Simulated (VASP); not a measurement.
MoS2, 6 atoms in the cell. It takes space group P6_3/mmc (No. 194, hexagonal). Conventional cell: a = 3.185 Å, b = 3.185 Å, c = 14.651 Å, α = 90.00°, β = 90.00°, γ = 120.00°. Within 3.2 Å of Mo (site symmetry -6m2) lie 6 S at 2.41 Å and 6 Mo at 3.19 Å. S (site symmetry 3m) has 3 Mo at 2.41 Å and 7 S at 3.13 to 3.19 Å within 3.2 Å. 

```yaml
Program: VASP 6.6.1
Task: single point
Functional: HSE06
Potentials_or_basis: VASP PAW PBE potentials, release 64 (Mo_sv, S)
Cutoff: 520 eV
k_mesh: 6 × 6 × 2
Occupations: gaussian, width 0.02 eV
Spin: no spin polarisation
Dipole_correction: no
Grid_for_exact_exchange_PRECFOCK: Fast
Further_INCAR_settings: ALGO = Normal; EDIFF = 1e-06; NBANDS = 35
Share_of_exact_exchange: 0.25
Screening_parameter: 0.2079 1/Å
```

Potentials or basis: VASP PAW PBE potentials, release 64 (Mo_sv, S).

Run with:

```console
$ cat potpaw_PBE.64/Mo_sv/POTCAR potpaw_PBE.64/S/POTCAR > POTCAR
$ cp INCAR.step1 INCAR
$ mpirun -np 4 vasp_std > vasp.out
$ cp INCAR.step2 INCAR
$ mpirun -np 4 vasp_std > vasp.out
```

Hardware: 4 MPI ranks on Intel(R) Xeon(R) Platinum 8488C (Sapphire Rapids), on a shared host.

Task: Estimate the wall time of this run.

Result: It took 21 min on 4 MPI ranks on Intel(R) Xeon(R) Platinum 8488C (Sapphire Rapids), on a shared host, peak memory 0.4 GiB a rank. Counts: k points 14.
